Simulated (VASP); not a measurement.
Te2Mo: single point with PBEsol

Crystal: Te2Mo.

```xyz
6
Lattice="3.4942 0.0000 0.0000 -1.7471 3.0261 0.0000 0.0000 0.0000 14.0094" Properties=species:S:1:pos:R:3 pbc="T T T"
Te    0.0000    2.0174    8.7019
Te    1.7471    1.0087    1.6972
Te    0.0000    2.0174   12.3122
Te    1.7471    1.0087    5.3075
Mo    0.0000    2.0174    3.5024
Mo    1.7471    1.0087   10.5071
```

```yaml
Program: VASP 6.6.1
Task: single point
Functional: PBEsol
Potentials_or_basis: VASP PAW PBE potentials, release 64 (Te, Mo_sv)
Cutoff: 520 eV
k_mesh: 8 × 8 × 2
Occupations: fermi-dirac, width 0.05 eV
Spin: no spin polarisation
Dipole_correction: no
Further_INCAR_settings: ALGO = Normal; EDIFF = 1e-06; NBANDS = 35
```

```json
{"Pressure": "0.1 GPa", "Largest force": "0.030 eV/Å", "Band gap on the k mesh": "0.81 eV (least direct gap 1.25 eV)"}
```

Forces in eV/Å, atoms in the order of the input:
```
Te   0.000  0.000 -0.030
Te   0.000  0.000 -0.030
Te   0.000  0.000  0.030
Te   0.000  0.000  0.030
Mo   0.000  0.000  0.000
Mo   0.000  0.000  0.000
```

Stress tensor (GPa, compression positive):
```
0.09 0.00 0.00
0.00 0.09 0.00
0.00 0.00 0.21
```

Levels at points of the mesh, in eV from the valence-band top:
```
           k point  band 23  band 24  band 25  band 26  band 27  band 28  band 29  band 30
(0.00, 0.00, 0.00)    -0.96    -0.96    -0.35     0.00     3.04     3.04     3.17     3.17
(0.50, 0.00, 0.00)    -1.00    -0.96    -0.51    -0.22     1.36     1.41     1.51     1.88
(0.00, 0.00, 0.50)    -0.97    -0.97    -0.09    -0.09     3.07     3.07     3.07     3.07
(0.50, 0.00, 0.50)    -0.96    -0.96    -0.37    -0.37     1.38     1.38     1.71     1.71
```

Run time: 2.1 min on 1 thread of Intel(R) Xeon(R) Platinum 8259CL CPU @ 2.50GHz (Skylake/Cascade Lake) (shared host), peak memory 0.32 GiB.

Caveat: the PAW data sets were made with another functional, which shifts forces and pressure a little; spin-orbit coupling is left out, which moves the levels of the heavy elements; this functional lacks dispersion, which binds layers or chains, so the pressure and a relaxed spacing across them are unreliable. A k mesh can miss the band edges.
